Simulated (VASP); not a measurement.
# SiGe2 (P-3m1) in VASP: single point with r2SCAN

Aim: the single point of SiGe2 with r2SCAN.

All numbers are computed with VASP 6.6.1; they aren't measurements. Logs are shortened: lines on timing, memory, paths and dates and some standing lists are left out, and cuts for length are marked.

### Step 1. The cell of the first run

The structure is trigonal, space group P-3m1 (No. 164). The conventional cell has a = 3.957 Å, b = 3.957 Å, c = 9.668 Å, α = 90.00°, β = 90.00°, γ = 120.00°. Within 3.2 Å of Si (site symmetry 3m) lie 3 Si at 2.40 Å and 1 Ge at 2.40 Å. Ge (site symmetry 3m) has 1 Si at 2.40 Å and 3 Ge at 2.43 Å within 3.2 Å. Ge (site symmetry 3m) has 4 Ge at 2.43 to 2.45 Å within 3.2 Å.

### Step 2. Single point, r2SCAN

Input file POSCAR:

```
SiGe2
1.0
    3.9565166715      0.0000000000      0.0000000000
   -1.9782583358      3.4264439480      0.0000000000
    0.0000000000      0.0000000000      9.6678821878
Si Ge
2 4
Direct
    0.6666666667      0.3333333333      0.5380814504
    0.3333333333      0.6666666667      0.4619185496
    0.3333333333      0.6666666667      0.2133349126
    0.0000000000      0.0000000000      0.8734977771
    0.0000000000      0.0000000000      0.1265022229
    0.6666666667      0.3333333333      0.7866650874
```

Input file INCAR.step1:

```
SYSTEM = SiGe2
  PREC = Accurate
  ENCUT = 520
  ISMEAR = 0
  SIGMA = 0.01
  LREAL = .False.
  LASPH = .True.
  NELM = 80
  NBANDS = 41
  GGA = PE
  ALGO = Normal
  EDIFF = 1E-4
  LWAVE = .True.
  LCHARG = .False.
```

Input file INCAR.step2:

```
SYSTEM = SiGe2
  PREC = Accurate
  ENCUT = 520
  EDIFF = 1E-6
  ISMEAR = 0
  SIGMA = 0.01
  LREAL = .False.
  LASPH = .True.
  NELM = 80
  ALGO = Normal
  ISIF = 2
  LWAVE = .False.
  LCHARG = .True.
  METAGGA = R2SCAN
  LMIXTAU = .True.
  LELF = .True.
  LVHAR = .True.
  NBANDS = 41
  ISTART = 1
```

Input file KPOINTS:

```
regular mesh
0
Gamma
  12 12 4
  0 0 0
```

Potentials or basis: VASP PAW PBE potentials, release 64 (Si, Ge_d).

Run with:

```
cat potpaw_PBE.64/Si/POTCAR potpaw_PBE.64/Ge_d/POTCAR > POTCAR
cp INCAR.step1 INCAR
mpirun -np 1 vasp_std > vasp.out
cp INCAR.step2 INCAR
mpirun -np 1 vasp_std > vasp.out
```

OUTCAR:

```text
SYSTEM = SiGe2
   PREC = Accurate
   ENCUT = 520
   EDIFF = 1E-6
   ISMEAR = 0
   LREAL = .False.
   LASPH = .True.
   NELM = 80
   ISIF = 2
   METAGGA = R2SCAN
   ISTART = 1

 ion  position               nearest neighbor table
   1  0.667  0.333  0.538-   2 2.40   2 2.40   2 2.40   6 2.40
   2  0.333  0.667  0.462-   1 2.40   1 2.40   1 2.40   3 2.40
   3  0.333  0.667  0.213-   2 2.40   5 2.43   5 2.43   5 2.43
   4  0.000  0.000  0.873-   6 2.43   6 2.43   6 2.43   5 2.45
   5  0.000  0.000  0.127-   3 2.43   3 2.43   3 2.43   4 2.45
   6  0.667  0.333  0.787-   1 2.40   4 2.43   4 2.43   4 2.43

  LATTYP: Found a hexagonal cell.
 ALAT       =     3.9565166715
 C/A-ratio  =     2.4435337926

  Lattice vectors:

 A1 = (   3.9565166715,   0.0000000000,   0.0000000000)
 A2 = (  -1.9782583358,   3.4264439480,   0.0000000000)
 A3 = (   0.0000000000,   0.0000000000,   9.6678821878)

Analysis of symmetry for initial positions (statically):
=====================================================================
 Subroutine PRICEL returns:
 Original cell was already a primitive cell.

 Routine SETGRP: Setting up the symmetry group for a
 hexagonal supercell.

 Subroutine GETGRP returns: Found 12 space group operations
 (whereof 12 operations were pure point group operations)
 out of a pool of 24 trial point group operations.

The static configuration has the point symmetry D_3d.

Analysis of symmetry for dynamics (positions and initial velocities):
=====================================================================
 Subroutine PRICEL returns:
 Original cell was already a primitive cell.

 Routine SETGRP: Setting up the symmetry group for a
 hexagonal supercell.

 Subroutine GETGRP returns: Found 12 space group operations
 (whereof 12 operations were pure point group operations)
 out of a pool of 24 trial point group operations.

The dynamic configuration has the point symmetry D_3d.

 Subroutine INISYM returns: Found 12 space group operations
 (whereof 12 operations are pure point group operations),
 and found     1 'primitive' translations

----------------------------------------------------------------------------------------

                                     Primitive cell

  volume of cell :     131.0654

  direct lattice vectors                    reciprocal lattice vectors
     3.956516672  0.000000000  0.000000000     0.252747576  0.145923881  0.000000000
    -1.978258336  3.426443948  0.000000000     0.000000000  0.291847763  0.000000000
     0.000000000  0.000000000  9.667882188     0.000000000  0.000000000  0.103435270

  length of vectors
     3.956516672  3.956516672  9.667882188     0.291847763  0.291847763  0.103435270

  position of ions in fractional coordinates (direct lattice)
     0.666666667  0.333333333  0.538081450
     0.333333333  0.666666667  0.461918550
     0.333333333  0.666666667  0.213334913
     0.000000000  0.000000000  0.873497777
     0.000000000  0.000000000  0.126502223
     0.666666667  0.333333333  0.786665087

  ion indices of the primitive-cell ions
   primitive index   ion index
                 1           1
                 2           2
                 3           3
                 4           4
                 5           5
                 6           6

----------------------------------------------------------------------------------------

 KPOINTS: regular mesh

Automatic generation of k-mesh.
 Grid dimensions read from file:
 generate k-points for:   12   12    4

 Generating k-lattice:

  Cartesian coordinates                     Fractional coordinates (reciprocal lattice)
     0.021062298  0.012160323  0.000000000     0.083333333  0.000000000  0.000000000
     0.000000000  0.024320647  0.000000000     0.000000000  0.083333333  0.000000000
     0.000000000  0.000000000  0.025858817     0.000000000  0.000000000  0.250000000

  Length of vectors
     0.024320647  0.024320647  0.025858817

  Shift w.r.t. Gamma in fractional coordinates (k-lattice)
     0.000000000  0.000000000  0.000000000

 Subroutine IBZKPT returns following result:
 ===========================================

 Found     69 irreducible k-points:

 Following reciprocal coordinates:
            Coordinates               Weight
  0.000000  0.000000  0.000000      1.000000
  0.083333  0.000000  0.000000      6.000000
  0.166667 -0.000000  0.000000      6.000000
  0.250000  0.000000  0.000000      6.000000
  0.333333 -0.000000  0.000000      6.000000
  0.416667 -0.000000  0.000000      6.000000
[... 16 lines left out ...]
  0.166667 -0.000000  0.250000      6.000000
  0.000000  0.166667  0.250000      6.000000
 [... further k-points ...]
   k-points           NKPTS =     69   k-points in BZ     NKDIM =     69   number of bands    NBANDS=     41
   number of dos      NEDOS =    301   number of ions     NIONS =      6
   total plane-waves  NPLWV =  64800
   dimension x,y,z NGX =    30 NGY =   30 NGZ =   72
   dimension x,y,z NGXF=    60 NGYF=   60 NGZF=  144
   ions per type =               2   4
   NGX,Y,Z   is equivalent  to a cutoff of  12.61, 12.61, 12.38 a.u.
   NGXF,Y,Z  is equivalent  to a cutoff of  25.21, 25.21, 24.76 a.u.
 SYSTEM =  SiGe2
   PREC   = accura    normal or accurate (medium, high low for compatibility)
   ISTART =      1    job   : 0-new  1-cont  2-samecut
   ICHARG =      0    charge: 1-file 2-atom 10-const
   ISPIN  =      1    spin polarized calculation?
   LNONCOLLINEAR =      F non collinear calculations
   LSORBIT =      F    spin-orbit coupling
   LASPH  =      T    aspherical Exc in radial PAW
   ENCUT  =  520.0 eV  38.22 Ry    6.18 a.u.   7.36  7.36 17.98*2*pi/ulx,y,z
   NELM   =     80;   NELMIN=  2; NELMDL=  0     # of ELM steps
   EDIFF  = 0.1E-05   stopping-criterion for ELM
   LREAL  =      F    real-space projection
   EDIFFG = 0.1E-04   stopping-criterion for IOM
   NSW    =      0    number of steps for IOM
   IBRION =     -1    ionic relax: 0-MD 1-quasi-New 2-CG
   NFREE  =      0    steps in history (QN), initial steepest desc. (CG)
   ISIF   =      2    stress and relaxation
   ISYM   =      2    0-nonsym 1-usesym 2-fastsym
   POTIM  = 0.5000    time-step for ionic-motion
   TEBEG  =    0.0;   TEEND  =   0.0 temperature during run
   PSTRESS=    0.0 pullay stress
   NELECT =      64.0000    total number of electrons
   NUPDOWN=      -1.0000    fix difference up-down
   EMIN   =  10.00;   EMAX   =-10.00  energy-range for DOS
   EFERMI =   0.00;   METHOD = LEGACY
   ISMEAR =     0;   SIGMA  =   0.01  broadening in eV -4-tet -1-fermi 0-gaus
   EFERMI_NEDOS =   21; number of points for ismear=-14 and -15
   IALGO  =     38    algorithm
   IMIX   =      4    mixing-type and parameters
     AMIX     =   0.40;   BMIX     =  1.00
     AMIX_MAG =   1.60;   BMIX_MAG =  1.00
  volume/ion in A,a.u.               =      21.84       147.41
  Fermi-wavevector in a.u.,A,eV,Ry     =   1.289156  2.436152 22.611840  1.661923
  Thomas-Fermi vector in A             =   2.421066
   LORBIT       =      0    0 simple, 1 ext, 2 COOP (PROOUT), +10 PAW based schemes
   METAGGA = R2SCAN    functional components
   LHFCALC =     F    Hartree Fock is set to
   AEXX    =    0.0000 exact exchange contribution
   IVDW    =     0    specifies the selected vdW correction
   LEPSILON=     F    determine dielectric tensor
   LRPA    =     F    only Hartree local field effects (RPA)
 non-spin polarized calculation
 Gauss-broadening in eV      SIGMA  =   0.01
  energy-cutoff  :      520.00
  volume of cell :      131.07
 maximum number of plane-waves:      3581
 NGX is ok and might be reduce to    30
   NGX = 15   NGY = 15   NGZ = 35

 number of electron      64.0000036 magnetization

 Free energy of the ion-electron system (eV)
  ---------------------------------------------------
  ext. energy  EPLUGINS =         0.00000000
  ---------------------------------------------------
  free energy    TOTEN  =       -72.95801419 eV

  energy without entropy =      -72.95801419  energy(sigma->0) =      -72.95801419

 E-fermi :   5.2083     XC(G=0): -10.5105

 val. band max:        5.1351427963   @ k =   0.0000   0.0000   0.0000
 cond. band min:       5.7993115683   @ k =   0.0000   0.4167   0.2500
 fundamental gap:      0.6641687719
 Fermi energy:         5.2082979722

 k-point     1 :       0.0000    0.0000    0.0000
  band No.  band energies     occupation
      1     -20.2576      2.00000
      2     -20.2575      2.00000
      3     -20.2402      2.00000
      4     -20.2402      2.00000
      5     -20.2346      2.00000
      6     -20.1749      2.00000
[... 33 lines left out ...]
     40       8.6973      0.00000
     41       9.3586      0.00000

 k-point     2 :       0.0833    0.0000    0.0000
  band No.  band energies     occupation
      1     -20.2618      2.00000
      2     -20.2592      2.00000
      3     -20.2422      2.00000
      4     -20.2404      2.00000
      5     -20.2317      2.00000
      6     -20.1715      2.00000
[... 33 lines left out ...]
     40       8.8951      0.00000
     41       9.3196      0.00000

 k-point     3 :       0.1667   -0.0000    0.0000
  band No.  band energies     occupation
      1     -20.2687      2.00000
      2     -20.2627      2.00000
      3     -20.2468      2.00000
      4     -20.2405      2.00000
      5     -20.2270      2.00000
      6     -20.1634      2.00000
[... 33 lines left out ...]
     40       9.4803      0.00000
     41       9.7129      0.00000

 k-point     4 :       0.2500    0.0000    0.0000
  band No.  band energies     occupation
      1     -20.2733      2.00000
      2     -20.2656      2.00000
      3     -20.2519      2.00000
      4     -20.2367      2.00000
      5     -20.2245      2.00000
      6     -20.1571      2.00000
[... 825 lines left out ...]
     40       8.9529      0.00000
     41       9.1801      0.00000

 k-point    23 :       0.1667   -0.0000    0.2500
  band No.  band energies     occupation
      1     -20.2687      2.00000
      2     -20.2627      2.00000
      3     -20.2468      2.00000
      4     -20.2405      2.00000
      5     -20.2270      2.00000
      6     -20.1634      2.00000
[... 33 lines left out ...]
     40       9.6008      0.00000
     41       9.7009      0.00000

 k-point    24 :       0.0000    0.1667    0.2500
  band No.  band energies     occupation
      1     -20.2687      2.00000
      2     -20.2627      2.00000
      3     -20.2468      2.00000
      4     -20.2405      2.00000
      5     -20.2270      2.00000
      6     -20.1634      2.00000
[... 33 lines left out ...]
     40       9.6395      0.00000
     41      10.0417      0.00000

 [... further k-points ...]
[... 5 lines left out ...]
  --------------------------------------------------------------------------------------
  -------------------------------------------------------------------------------------
  Total       -0.1000758     -0.1000758      0.2451356      0.0000000      0.0000000     -0.0000000
  in kB       -1.2233529     -1.2233529      2.9966014      0.0000000      0.0000000     -0.0000000
  external PRESSURE =       0.1832985 kB  Pullay stress =       0.0000000 kB

 VOLUME and BASIS-vectors are now :
 -----------------------------------------------------------------------------
  energy-cutoff  :      520.00
  volume of cell :      131.07
      direct lattice vectors                 reciprocal lattice vectors
     3.956516672  0.000000000  0.000000000     0.252747576  0.145923881  0.000000000
    -1.978258336  3.426443948  0.000000000     0.000000000  0.291847763  0.000000000
     0.000000000  0.000000000  9.667882188     0.000000000  0.000000000  0.103435270

 POSITION                                       TOTAL-FORCE (eV/Angst)
 -----------------------------------------------------------------------------------
      1.97826      1.14215      5.20211        -0.000000     -0.000000     -0.013604
     -0.00000      2.28430      4.46577        -0.000000     -0.000000      0.013604
     -0.00000      2.28430      2.06250         0.000000      0.000000      0.004976
      0.00000      0.00000      8.44487         0.000000      0.000000      0.003200
      0.00000      0.00000      1.22301        -0.000000     -0.000000     -0.003200
      1.97826      1.14215      7.60539         0.000000     -0.000000     -0.004976
 -----------------------------------------------------------------------------------
    total drift:                                0.000000     -0.000000      0.000000

  FREE ENERGIE OF THE ION-ELECTRON SYSTEM (eV)
  ---------------------------------------------------
  free  energy   TOTEN  =       -72.9580141935 eV

  energy  without entropy=      -72.9580141935  energy(sigma->0) =      -72.95801419
```

It took 12 min on 1 thread of AMD EPYC 9R45 (Zen 5), shared host; peak memory 0.42 GiB.

What came out:

```
Free energy            : -72.9580 eV
Pressure               : 0.0 GPa
Largest force          : 0.014 eV/Å
Band gap on the k mesh : 0.66 eV (least direct gap 0.72 eV)
```

Forces in eV/Å, atoms in the order of the input:
```
Si   0.000  0.000 -0.014
Si   0.000  0.000  0.014
Ge   0.000  0.000  0.005
Ge   0.000  0.000  0.003
Ge   0.000  0.000 -0.003
Ge   0.000  0.000 -0.005
```

Caveat: the PAW data sets were made with another functional, which shifts forces and pressure a little. A k mesh can miss the band edges.
